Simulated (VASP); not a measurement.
# ScTl2PtN3 (Cm) in VASP: single point with PBE

Aim: the single point of ScTl2PtN3 with PBE.

Program: VASP 6.6.1. These are calculated values, not measurements. Logs are shortened: lines on timing, memory, paths and dates and some standing lists are left out, and cuts for length are marked.

## 1. The cell of the first run

The structure is monoclinic, space group Cm (No. 8). The conventional cell has a = 5.673 Å, b = 3.275 Å, c = 12.141 Å, α = 90.00°, β = 91.02°, γ = 90.00°. Sc (site symmetry m) has 6 N at 2.15 to 2.37 Å within 2.8 Å. Tl (site symmetry m) has 1 N at 2.36 Å within 3.1 Å. Tl (site symmetry m) has 3 N at 2.61 Å and 6 Tl at 3.27 to 3.28 Å and 3 Sc at 3.39 Å within 3.4 Å. Within 2.8 Å of Pt (site symmetry m) lie 6 N at 2.10 to 2.16 Å. N (site symmetry m) has 3 Sc at 2.15 Å and 3 Tl at 2.61 Å within 2.8 Å. Within 2.8 Å of N (site symmetry m) lie 3 Pt at 2.15 to 2.16 Å and 3 Sc at 2.37 Å and 3 N at 2.72 Å. Within 2.8 Å of N (site symmetry m) lie 3 Pt at 2.10 Å and 1 Tl at 2.36 Å and 3 N at 2.72 Å.

## 2. Single point, PBE (16.11 Å³/atom)

Contents of INCAR:

```
  ALGO = Normal
  EDIFF = 1E-7
  ENCUT = 520
  GGA = PE
  ISIF = 2
  ISMEAR = 0
  LASPH = T
  LCHARG = F
  LREAL = F
  LWAVE = F
  NBANDS = 40
  NELM = 80
  PREC = Accurate
  SIGMA = 0.1
```

Contents of KPOINTS:

```
k-points
0
Gamma
  12 12 4
```

Contents of POSCAR:

```
ScTl2PtN3
1.0
    2.8365507443     -1.6373150688      0.0063080983
    2.8365507443      1.6373150688      0.0063080983
   -0.2432890501      0.0000000000     12.1388449696
Sc Tl Pt N
1 2 1 3
Direct
    0.9518360095      0.9518360095      0.3922476481
    0.9540931514      0.9540931514      0.8645307641
    0.2764912609      0.2764912609      0.1601720173
    0.6263207135      0.6263207135      0.5946103267
    0.6152595440      0.6152595440      0.3082283988
    0.2895028639      0.2895028639      0.5095473290
    0.9625381828      0.9625381828      0.6706635159
```

Potentials or basis: VASP PAW PBE potentials, release 64 (Sc_sv, Tl_d, Pt, N).

Started as:

```sh
$ cat potpaw_PBE.64/Sc_sv/POTCAR potpaw_PBE.64/Tl_d/POTCAR potpaw_PBE.64/Pt/POTCAR potpaw_PBE.64/N/POTCAR > POTCAR
$ mpirun -np 1 vasp_std > vasp.out
```

OUTCAR:

```text
EDIFF = 1E-7
   ENCUT = 520
   GGA = PE
   ISIF = 2
   ISMEAR = 0
   LASPH = T
   LREAL = F
   NELM = 80
   PREC = Accurate

 ion  position               nearest neighbor table
   1  0.952  0.952  0.392-   5 2.15   5 2.15   5 2.15   6 2.37   6 2.37   6 2.37   4 3.10   4 3.10
                             4 3.10   3 3.39   3 3.39   3 3.39
   2  0.954  0.954  0.865-   7 2.36   4 3.74   4 3.81   4 3.81   3 4.00   3 4.09   3 4.09
   3  0.276  0.276  0.160-   5 2.61   5 2.61   5 2.61   1 3.39   1 3.39   1 3.39   2 4.00   2 4.09
                             2 4.09
   4  0.626  0.626  0.595-   7 2.10   7 2.10   7 2.10   6 2.15   6 2.15   6 2.16   1 3.10   1 3.10
                             1 3.10   2 3.74   2 3.81   2 3.81
   5  0.615  0.615  0.308-   1 2.15   1 2.15   1 2.15   3 2.61   3 2.61   3 2.61
   6  0.290  0.290  0.510-   4 2.15   4 2.15   4 2.16   1 2.37   1 2.37   1 2.37
   7  0.963  0.963  0.671-   4 2.10   4 2.10   4 2.10   2 2.36

  LATTYP: Found a base centered monoclinic cell.
 ALAT       =     5.6731155169
 B/A-ratio  =     0.5772190127
 C/A-ratio  =     2.1401437555
 COS(beta)  =    -0.0178147071

  Lattice vectors:

 A1 = (   2.8365507443,  -1.6373150688,   0.0063080983)
 A2 = (   2.8365507443,   1.6373150688,   0.0063080983)
 A3 = (  -0.2432890501,   0.0000000000,  12.1388449696)

Analysis of symmetry for initial positions (statically):
=====================================================================
 Subroutine PRICEL returns:
 Original cell was already a primitive cell.

 Routine SETGRP: Setting up the symmetry group for a
 base centered monoclinic supercell.

 Subroutine GETGRP returns: Found  2 space group operations
 (whereof  2 operations were pure point group operations)
 out of a pool of  4 trial point group operations.

The static configuration has the point symmetry C_1h.

Analysis of symmetry for dynamics (positions and initial velocities):
=====================================================================
 Subroutine PRICEL returns:
 Original cell was already a primitive cell.

 Routine SETGRP: Setting up the symmetry group for a
 base centered monoclinic supercell.

 Subroutine GETGRP returns: Found  2 space group operations
 (whereof  2 operations were pure point group operations)
 out of a pool of  4 trial point group operations.

The dynamic configuration has the point symmetry C_1h.

 Subroutine INISYM returns: Found  2 space group operations
 (whereof  2 operations are pure point group operations),
 and found     1 'primitive' translations

[... 111 lines left out ...]
   ISYM   =      2    0-nonsym 1-usesym 2-fastsym
   POTIM  = 0.5000    time-step for ionic-motion
   TEBEG  =    0.0;   TEEND  =   0.0 temperature during run
   PSTRESS=    0.0 pullay stress
   NELECT =      62.0000    total number of electrons
   NUPDOWN=      -1.0000    fix difference up-down
   EMIN   =  10.00;   EMAX   =-10.00  energy-range for DOS
   EFERMI =   0.00;   METHOD = LEGACY
   ISMEAR =     0;   SIGMA  =   0.10  broadening in eV -4-tet -1-fermi 0-gaus
   EFERMI_NEDOS =   21; number of points for ismear=-14 and -15
   IALGO  =     38    algorithm
   IMIX   =      4    mixing-type and parameters
     AMIX     =   0.40;   BMIX     =  1.00
     AMIX_MAG =   1.60;   BMIX_MAG =  1.00
  volume/ion in A,a.u.               =      16.11       108.70
  Fermi-wavevector in a.u.,A,eV,Ry     =   1.341186  2.534473 24.473872  1.798779
  Thomas-Fermi vector in A             =   2.469439
   LORBIT       =      0    0 simple, 1 ext, 2 COOP (PROOUT), +10 PAW based schemes
   GGA     = PE    functional components
   LHFCALC =     F    Hartree Fock is set to
   AEXX    =    0.0000 exact exchange contribution
   IVDW    =     0    specifies the selected vdW correction
   LEPSILON=     F    determine dielectric tensor
   LRPA    =     F    only Hartree local field effects (RPA)
 non-spin polarized calculation
 Gauss-broadening in eV      SIGMA  =   0.10
  energy-cutoff  :      520.00
  volume of cell :      112.76
 maximum number of plane-waves:      3076
   NGX = 13   NGY = 13   NGZ = 45

 number of electron      61.9999998 magnetization

 Free energy of the ion-electron system (eV)
  ---------------------------------------------------
  ext. energy  EPLUGINS =         0.00000000
  ---------------------------------------------------
  free energy    TOTEN  =       -42.19033349 eV

  energy without entropy =      -42.17569284  energy(sigma->0) =      -42.18301316

 E-fermi :   6.1890     XC(G=0): -10.9896

 val. band max:        6.1856541775   @ k =   0.1667   0.1667  -0.0000
 cond. band min:       6.2128309849   @ k =  -0.4167   0.1667   0.5000
 fundamental gap:      0.0271768074
 Fermi energy:         6.1889671297

 k-point     1 :       0.0000    0.0000    0.0000
  band No.  band energies     occupation
      1     -42.0619      2.00000
      2     -20.8718      2.00000
      3     -20.5197      2.00000
      4     -20.5195      2.00000
      5      -9.6914      2.00000
      6      -7.4449      2.00000
[... 1021 lines left out ...]
     39      10.9036      0.00000
     40      11.3463      0.00000

 [... further k-points ...]

------------------------ aborting loop because EDIFF is reached ----------------------------------------

  FORCE on cell =-STRESS in cart. coord.  units (eV):
  Direction    XX          YY          ZZ          XY          YZ          ZX
  --------------------------------------------------------------------------------------
  -------------------------------------------------------------------------------------
  Total        0.8820480      0.8865236      0.8112633      0.0000000      0.0000000     -0.0094153
  in kB       12.5329496     12.5965422     11.5271751      0.0000000      0.0000000     -0.1337809
  external PRESSURE =      12.2188890 kB  Pullay stress =       0.0000000 kB

 VOLUME and BASIS-vectors are now :
 -----------------------------------------------------------------------------
  energy-cutoff  :      520.00
  volume of cell :      112.76
      direct lattice vectors                 reciprocal lattice vectors
     2.836550744 -1.637315069  0.006308098     0.176262567 -0.305377999  0.003532688
     2.836550744  1.637315069  0.006308098     0.176262567  0.305377999  0.003532688
    -0.243289050  0.000000000 12.138844970    -0.000183194  0.000000000  0.082376489

 POSITION                                       TOTAL-FORCE (eV/Angst)
 -----------------------------------------------------------------------------------
      5.30443      0.00000      4.77344        -0.000089      0.000000      0.039873
      5.20234      0.00000     10.50644        -0.000857      0.000000      0.009498
      1.52959      0.00000      1.94779        -0.000327      0.000000     -0.014977
      3.40852      0.00000      7.22578        -0.001711      0.000000     -0.013453
      3.41544      0.00000      3.74930         0.000089      0.000000     -0.059748
      1.51841      0.00000      6.18897         0.002879      0.000000      0.039361
      5.29741      0.00000      8.15322         0.000016      0.000000     -0.000554
 -----------------------------------------------------------------------------------
    total drift:                               -0.000219      0.000000      0.000740

  FREE ENERGIE OF THE ION-ELECTRON SYSTEM (eV)
  ---------------------------------------------------
  free  energy   TOTEN  =       -42.1903334856 eV

  energy  without entropy=      -42.1756928396  energy(sigma->0) =      -42.18301316
```

OSZICAR:

```text
N       E                     dE             d eps       ncg     rms          rms(c)
DAV:   1     0.645251916227E+03    0.64525E+03   -0.30794E+04 13120   0.157E+03
DAV:   2     0.220346767872E+02   -0.62322E+03   -0.59912E+03 13264   0.447E+02
DAV:   3    -0.501036850965E+02   -0.72138E+02   -0.67914E+02 18432   0.132E+02
DAV:   4    -0.538197026327E+02   -0.37160E+01   -0.36638E+01 18504   0.321E+01
DAV:   5    -0.538956274352E+02   -0.75925E-01   -0.75827E-01 15760   0.446E+00    0.300E+01
DAV:   6    -0.436836429128E+02    0.10212E+02   -0.65167E+01 19448   0.491E+01    0.190E+01
DAV:   7    -0.423109633487E+02    0.13727E+01   -0.12197E+01 17304   0.226E+01    0.796E+00
DAV:   8    -0.422261758738E+02    0.84787E-01   -0.20638E+00 16352   0.814E+00    0.385E+00
DAV:   9    -0.421983696142E+02    0.27806E-01   -0.35191E-01 19024   0.358E+00    0.102E+00
DAV:  10    -0.421915928330E+02    0.67768E-02   -0.32662E-02 15408   0.104E+00    0.753E-01
DAV:  11    -0.421909465361E+02    0.64630E-03   -0.11612E-02 17944   0.669E-01    0.368E-01
DAV:  12    -0.421904679778E+02    0.47856E-03   -0.43871E-03 17912   0.391E-01    0.143E-01
DAV:  13    -0.421903124079E+02    0.15557E-03   -0.14698E-03 15808   0.205E-01    0.611E-02
DAV:  14    -0.421903368504E+02   -0.24442E-04   -0.29939E-04 16520   0.891E-02    0.286E-02
DAV:  15    -0.421903339134E+02    0.29371E-05   -0.40874E-05 17040   0.366E-02    0.114E-02
DAV:  16    -0.421903331133E+02    0.80002E-06   -0.73278E-06 17264   0.150E-02    0.442E-03
DAV:  17    -0.421903334818E+02   -0.36851E-06   -0.79566E-07 14792   0.526E-03    0.125E-03
DAV:  18    -0.421903334856E+02   -0.37535E-08   -0.13985E-07 11104   0.202E-03
   1 F= -.42190333E+02 E0= -.42183013E+02  d E =-.146406E-01
```

stdout:

```text
POSCAR found type information on POSCAR ScTlPtN
 POSCAR found :  4 types and       7 ions
 scaLAPACK will be used
 LDA part: xc-table for (Slater+PW92), standard interpolation
 POSCAR, INCAR and KPOINTS ok, starting setup
 FFT: planning ... GRIDC
 FFT: planning ... GRID_SOFT
 FFT: planning ... GRID
 WAVECAR not read
 entering main loop
```

Wall time 7.4 min (1 thread of Intel Xeon 6975P-C (Granite Rapids), shared host); peak memory 0.76 GiB.

What came out:

| Item | Value |
| --- | --- |
| Free energy | -42.1903 eV |
| Pressure | 1.2 GPa |
| Largest force | 0.060 eV/Å |
| Band gap on the k mesh | zero (bands 31 and 32 overlap by 0.62 eV) |

Forces on the atoms (eV/Å):
```
Sc   0.000  0.000  0.040
Tl  -0.001  0.000  0.009
Tl   0.000  0.000 -0.015
Pt  -0.002  0.000 -0.013
N    0.000  0.000 -0.060
N    0.003  0.000  0.039
N    0.000  0.000 -0.001
```

Stress tensor (GPa, compression positive):
```
 1.25  0.00 -0.01
 0.00  1.26  0.00
-0.01  0.00  1.15
```

Caveat: spin-orbit coupling is left out, which moves the levels of the heavy elements.

The gap in the log of VASP goes by the Fermi energy; the results here count the filled bands.